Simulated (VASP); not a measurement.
# Ir (P6_3/mmc) in VASP: further runs

The runs below take Ir through single point, relaxation of cell and atoms, with LDA, PBEsol+D3(BJ).

Everything below comes from runs of VASP 6.6.1. Logs are shortened: lines on timing, memory, paths and dates and some standing lists are left out, and cuts for length are marked.

**1. The cell of the first run**

It takes space group P6_3/mmc (No. 194, hexagonal). The conventional cell has a = 2.706 Å, b = 2.706 Å, c = 4.386 Å, α = 90.00°, β = 90.00°, γ = 120.00°. Ir (site symmetry -6m2) has 12 Ir at 2.69 to 2.71 Å within 3.6 Å.

This isn't the form of Ir at room conditions, which is fcc.

**2. Single point, LDA**

The input, INCAR:

```
ALGO = Normal
EDIFF = 1E-6
ENCUT = 500
GGA_COMPAT = F
ISIF = 2
ISMEAR = -1
LASPH = T
LCHARG = F
LREAL = F
LWAVE = F
NBANDS = 16
NELM = 120
PREC = Accurate
SIGMA = 0.05
```

The input, KPOINTS:

```
k-points
0
Gamma
  11 11 6
```

The input, POSCAR:

```
Ir
1.0
    2.7059347473      0.0000000028      0.0000000000
   -1.3529673761      2.3434082307      0.0000000000
    0.0000000000      0.0000000000      4.3864704101
Ir
2
Direct
    0.6666666667      0.3333333333      0.7500000000
    0.3333333333      0.6666666667      0.2500000000
```

Potentials or basis: VASP PAW LDA potentials, release 64 (Ir).

The run is started by

```
$ cat potpaw_LDA.64/Ir/POTCAR > POTCAR
$ mpirun -np 1 vasp_std > vasp.out
```

OUTCAR:

```text
EDIFF = 1E-6
   ENCUT = 500
   ISIF = 2
   ISMEAR = -1
   LASPH = T
   LREAL = F
   NELM = 120
   PREC = Accurate

 ion  position               nearest neighbor table
   1  0.667  0.333  0.750-   2 2.69   2 2.69   2 2.69   2 2.69   2 2.69   2 2.69
   2  0.333  0.667  0.250-   1 2.69   1 2.69   1 2.69   1 2.69   1 2.69   1 2.69

  LATTYP: Found a hexagonal cell.
 ALAT       =     2.7059347473
 C/A-ratio  =     1.6210555020

  Lattice vectors:

 A1 = (   2.7059347473,   0.0000000028,   0.0000000000)
 A2 = (  -1.3529673761,   2.3434082307,   0.0000000000)
 A3 = (   0.0000000000,   0.0000000000,   4.3864704101)

Analysis of symmetry for initial positions (statically):
=====================================================================
 Subroutine PRICEL returns:
 Original cell was already a primitive cell.

 Routine SETGRP: Setting up the symmetry group for a
 hexagonal supercell.

 Subroutine GETGRP returns: Found 24 space group operations
 (whereof 12 operations were pure point group operations)
 out of a pool of 24 trial point group operations.

The static configuration has the point symmetry D_3d.
 The point group associated with its full space group is D_6h.

Analysis of symmetry for dynamics (positions and initial velocities):
=====================================================================
 Subroutine PRICEL returns:
 Original cell was already a primitive cell.

 Routine SETGRP: Setting up the symmetry group for a
 hexagonal supercell.

 Subroutine GETGRP returns: Found 24 space group operations
 (whereof 12 operations were pure point group operations)
 out of a pool of 24 trial point group operations.

The dynamic configuration has the point symmetry D_3d.
 The point group associated with its full space group is D_6h.

 Subroutine INISYM returns: Found 24 space group operations
 (whereof 12 operations are pure point group operations),
 and found     1 'primitive' translations

----------------------------------------------------------------------------------------

                                     Primitive cell

  volume of cell :      27.8151

  direct lattice vectors                    reciprocal lattice vectors
     2.705934747  0.000000003  0.000000000     0.369558061  0.213364447  0.000000000
    -1.352967376  2.343408231  0.000000000    -0.000000000  0.426728893  0.000000000
     0.000000000  0.000000000  4.386470410     0.000000000  0.000000000  0.227973725

[... 82 lines left out ...]
   NELM   =    120;   NELMIN=  2; NELMDL= -5     # of ELM steps
   EDIFF  = 0.1E-05   stopping-criterion for ELM
   LREAL  =      F    real-space projection
   EDIFFG = 0.1E-04   stopping-criterion for IOM
   NSW    =      0    number of steps for IOM
   IBRION =     -1    ionic relax: 0-MD 1-quasi-New 2-CG
   NFREE  =      0    steps in history (QN), initial steepest desc. (CG)
   ISIF   =      2    stress and relaxation
   ISYM   =      2    0-nonsym 1-usesym 2-fastsym
   POTIM  = 0.5000    time-step for ionic-motion
   TEBEG  =    0.0;   TEEND  =   0.0 temperature during run
   PSTRESS=    0.0 pullay stress
   NELECT =      18.0000    total number of electrons
   NUPDOWN=      -1.0000    fix difference up-down
   EMIN   =  10.00;   EMAX   =-10.00  energy-range for DOS
   EFERMI =   0.00;   METHOD = LEGACY
   ISMEAR =    -1;   SIGMA  =   0.05  broadening in eV -4-tet -1-fermi 0-gaus
   EFERMI_NEDOS =   21; number of points for ismear=-14 and -15
   IALGO  =     38    algorithm
   IMIX   =      4    mixing-type and parameters
     AMIX     =   0.40;   BMIX     =  1.00
     AMIX_MAG =   1.60;   BMIX_MAG =  1.00
  volume/ion in A,a.u.               =      13.91        93.85
  Fermi-wavevector in a.u.,A,eV,Ry     =   1.416029  2.675907 27.281564  2.005138
  Thomas-Fermi vector in A             =   2.537406
   LORBIT       =      0    0 simple, 1 ext, 2 COOP (PROOUT), +10 PAW based schemes
   GGA     = CA    functional components
   LHFCALC =     F    Hartree Fock is set to
   AEXX    =    0.0000 exact exchange contribution
   IVDW    =     0    specifies the selected vdW correction
   LEPSILON=     F    determine dielectric tensor
   LRPA    =     F    only Hartree local field effects (RPA)
 non-spin polarized calculation
  energy-cutoff  :      500.00
  volume of cell :       27.82
 maximum number of plane-waves:       723
 NGX is ok and might be reduce to    20

 number of electron      18.0000001 magnetization

 Free energy of the ion-electron system (eV)
  ---------------------------------------------------
  ext. energy  EPLUGINS =         0.00000000
  ---------------------------------------------------
  free energy    TOTEN  =       -20.47765647 eV

  energy without entropy =      -20.45386968  energy(sigma->0) =      -20.46576308

 E-fermi :  10.7198     XC(G=0): -14.2380

 val. band max:       10.7089738171   @ k =   0.3636   0.1818   0.1667
 cond. band min:      10.7231948659   @ k =   0.2727   0.0909   0.3333
 fundamental gap:      0.0142210489
 Fermi energy:        10.7198302065

 k-point     1 :       0.0000    0.0000    0.0000
  band No.  band energies     occupation
      1      -0.6761      2.00000
      2       2.3426      2.00000
      3       6.6522      2.00000
      4       6.7565      2.00000
      5       6.7565      2.00000
      6       7.4402      2.00000
[... 433 lines left out ...]
      3       5.2104      2.00000
      4       5.4381      2.00000
      5       6.4545      2.00000
      6       7.1058      2.00000
[... 8 lines left out ...]
     15      26.3190      0.00000
     16      27.4815      0.00000

 [... further k-points ...]

------------------------ aborting loop because EDIFF is reached ----------------------------------------

  FORCE on cell =-STRESS in cart. coord.  units (eV):
  Direction    XX          YY          ZZ          XY          YZ          ZX
  --------------------------------------------------------------------------------------
  -------------------------------------------------------------------------------------
  Total        0.4361043      0.4361043      0.4495227     -0.0000000      0.0000000      0.0000000
  in kB       25.1200459     25.1200459     25.8929627     -0.0000000      0.0000000      0.0000000
  external PRESSURE =      25.3776849 kB  Pullay stress =       0.0000000 kB

 VOLUME and BASIS-vectors are now :
 -----------------------------------------------------------------------------
  energy-cutoff  :      500.00
  volume of cell :       27.82
      direct lattice vectors                 reciprocal lattice vectors
     2.705934747  0.000000003  0.000000000     0.369558061  0.213364447  0.000000000
    -1.352967376  2.343408231  0.000000000    -0.000000000  0.426728893  0.000000000
     0.000000000  0.000000000  4.386470410     0.000000000  0.000000000  0.227973725

 POSITION                                       TOTAL-FORCE (eV/Angst)
 -----------------------------------------------------------------------------------
      1.35297      0.78114      3.28985         0.000000      0.000000      0.000000
     -0.00000      1.56227      1.09662        -0.000000     -0.000000      0.000000
 -----------------------------------------------------------------------------------
    total drift:                               -0.000000      0.000000     -0.000000

  FREE ENERGIE OF THE ION-ELECTRON SYSTEM (eV)
  ---------------------------------------------------
  free  energy   TOTEN  =       -20.4776564731 eV

  energy  without entropy=      -20.4538696812  energy(sigma->0) =      -20.46576308
```

stdout:

```text
POSCAR found type information on POSCAR Ir
 POSCAR found :  1 types and       2 ions
 scaLAPACK will be used
 LDA part: xc-table for (Slater(with rela. corr.)+CA(PZ))
 , standard interpolation
 POSCAR, INCAR and KPOINTS ok, starting setup
 FFT: planning ... GRIDC
 FFT: planning ... GRID_SOFT
 FFT: planning ... GRID
 WAVECAR not read
 entering main loop
```

Wall time 39 s (1 thread of Intel Xeon 8481C, shared host); peak memory 0.14 GiB.

Results:

- Free energy: -20.4777 eV
- Pressure: 2.5 GPa
- Band gap on the k mesh: zero (bands 9 and 10 overlap by 3.35 eV)

Caveat: spin-orbit coupling is left out, which moves the levels of the heavy elements.

**3. Relaxation of cell and atoms, PBEsol+D3(BJ)**

This run uses another cell than the first one, of 14.63 Å³/atom.

The input, INCAR:

```
SYSTEM = Ir
ALGO = Normal
EDIFF = 1E-7
EDIFFG = -0.02
ENCUT = 500
GGA = PS
GGA_COMPAT = .FALSE.
IBRION = 2
ISIF = 3
ISMEAR = -1
IVDW = 12
LASPH = .TRUE.
LCHARG = .FALSE.
LREAL = .FALSE.
LWAVE = .FALSE.
NELM = 120
NELMIN = 4
NSW = 50
PREC = Accurate
SIGMA = 0.05
```

The input, KPOINTS:

```
k-points
0
G
  11 11 6
  0 0 0
```

The input, POSCAR:

```
Ir
1.0
    2.7513778900      0.0000000000      0.0000000000
   -1.3756889500      2.3827631500      0.0000000000
    0.0000000000      0.0000000000      4.4622900000
Ir
2
Direct
    0.6666666667      0.3333333333      0.7500000000
    0.3333333333      0.6666666667      0.2500000000
```

Potentials or basis: VASP PAW PBE potentials, release 64 (Ir).

The run is started by

```
$ cat potpaw_PBE.64/Ir/POTCAR > POTCAR
$ mpirun -np 1 vasp_std > vasp.out
```

OUTCAR:

```text
SYSTEM = Ir
   EDIFF = 1E-7
   EDIFFG = -0.02
   ENCUT = 500
   GGA = PS
   IBRION = 2
   ISIF = 3
   ISMEAR = -1
   IVDW = 12
   LASPH = .TRUE.
   LREAL = .FALSE.
   NELM = 120
   NELMIN = 4
   NSW = 50
   PREC = Accurate
 IVDW          = 12

 ion  position               nearest neighbor table
   1  0.667  0.333  0.750-   2 2.74   2 2.74   2 2.74   2 2.74   2 2.74   2 2.74
   2  0.333  0.667  0.250-   1 2.74   1 2.74   1 2.74   1 2.74   1 2.74   1 2.74

  LATTYP: Found a hexagonal cell.
 ALAT       =     2.7513778900
 C/A-ratio  =     1.6218382855

  Lattice vectors:

 A1 = (   2.7513778900,   0.0000000000,   0.0000000000)
 A2 = (  -1.3756889500,   2.3827631500,   0.0000000000)
 A3 = (   0.0000000000,   0.0000000000,   4.4622900000)

Analysis of symmetry for initial positions (statically):
=====================================================================
 Subroutine PRICEL returns:
 Original cell was already a primitive cell.

 Routine SETGRP: Setting up the symmetry group for a
 hexagonal supercell.

 Subroutine GETGRP returns: Found 24 space group operations
 (whereof 12 operations were pure point group operations)
 out of a pool of 24 trial point group operations.

The static configuration has the point symmetry D_3d.
 The point group associated with its full space group is D_6h.

Analysis of symmetry for dynamics (positions and initial velocities):
[... 153 lines left out ...]
 number of electron      18.0000000 magnetization

 Free energy of the ion-electron system (eV)
  ---------------------------------------------------
  ext. energy  EPLUGINS =         0.00000000
  ---------------------------------------------------
  free energy    TOTEN  =       -19.43394318 eV

  energy without entropy =      -19.40845427  energy(sigma->0) =      -19.42119873

 E-fermi :   9.7710     XC(G=0): -13.9066

 val. band max:        9.7620129210   @ k =   0.3636   0.1818   0.1667
 cond. band min:       9.7763237802   @ k =   0.2727   0.0909   0.3333
 fundamental gap:      0.0143108592
 Fermi energy:         9.7709610889

 k-point     1 :       0.0000    0.0000    0.0000
  band No.  band energies     occupation
      1      -1.1573      2.00000
      2       1.9083      2.00000
      3       6.0139      2.00000
      4       6.1193      2.00000
      5       6.1193      2.00000
      6       6.7469      2.00000
      7       6.7469      2.00000
      8       7.5107      2.00000
      9       7.5107      2.00000
     10       8.9956      2.00000
     11      10.0464      0.00807
     12      10.0464      0.00807
     13      16.5257      0.00000
[... 527 lines left out ...]
--------------------------------------- Ionic step        5  -------------------------------------------

 number of electron      18.0000001 magnetization

 Free energy of the ion-electron system (eV)
  ---------------------------------------------------
  ext. energy  EPLUGINS =         0.00000000
  ---------------------------------------------------
  free energy    TOTEN  =       -19.45443986 eV

  energy without entropy =      -19.43095759  energy(sigma->0) =      -19.44269873

 E-fermi :  10.7145     XC(G=0): -14.2211

 val. band max:       10.7141227989   @ k =   0.2727   0.0909   0.3333
 cond. band min:      10.7324342658   @ k =   0.1818  -0.0000   0.5000
 fundamental gap:      0.0183114669
 Fermi energy:        10.7144584421

 k-point     1 :       0.0000    0.0000    0.0000
  band No.  band energies     occupation
      1      -0.8091      2.00000
      2       2.2681      2.00000
      3       6.6322      2.00000
      4       6.7339      2.00000
      5       6.7339      2.00000
      6       7.4233      2.00000
      7       7.4233      2.00000
      8       8.2499      2.00000
      9       8.2499      2.00000
     10       9.7899      2.00000
     11      11.0112      0.00527
     12      11.0112      0.00527
     13      17.9776      0.00000
[... 401 lines left out ...]
  FREE ENERGIE OF THE ION-ELECTRON SYSTEM (eV)
  ---------------------------------------------------
  free  energy   TOTEN  =       -20.9134301712 eV

  energy  without entropy=      -20.8899478928  energy(sigma->0) =      -20.90168903

 reached required accuracy - stopping structural energy minimisation
```

Wall time 54 s (1 thread of Intel Xeon 8481C, shared host); peak memory 0.18 GiB.

Results:

| Item | Value |
| --- | --- |
| Free energy | -20.9134 eV |
| Relaxed volume | 13.86 Å³/atom |
| Relaxed cell | a = 2.703 Å, b = 2.703 Å, c = 4.382 Å, α = 90.00°, β = 90.00°, γ = 120.00° |
| Space group after relaxing (to 0.1 Å) | P6_3/mmc (No. 194) |
| Pressure after relaxing | 0.0 GPa |
| Band gap on the k mesh | zero (bands 9 and 10 overlap by 3.39 eV) |
| Dispersion energy per atom | -0.729 eV |

Final structure:
```xyz
2
Lattice="2.7030 0.0000 0.0000 -1.3515 2.3408 0.0000 0.0000 0.0000 4.3819" Properties=species:S:1:pos:R:3 pbc="T T T"
Ir    1.3515    0.7803    3.2864
Ir    0.0000    1.5606    1.0955
```

Caveat: the PAW data sets were made with another functional, which shifts forces and pressure a little; spin-orbit coupling is left out, which moves the levels of the heavy elements.
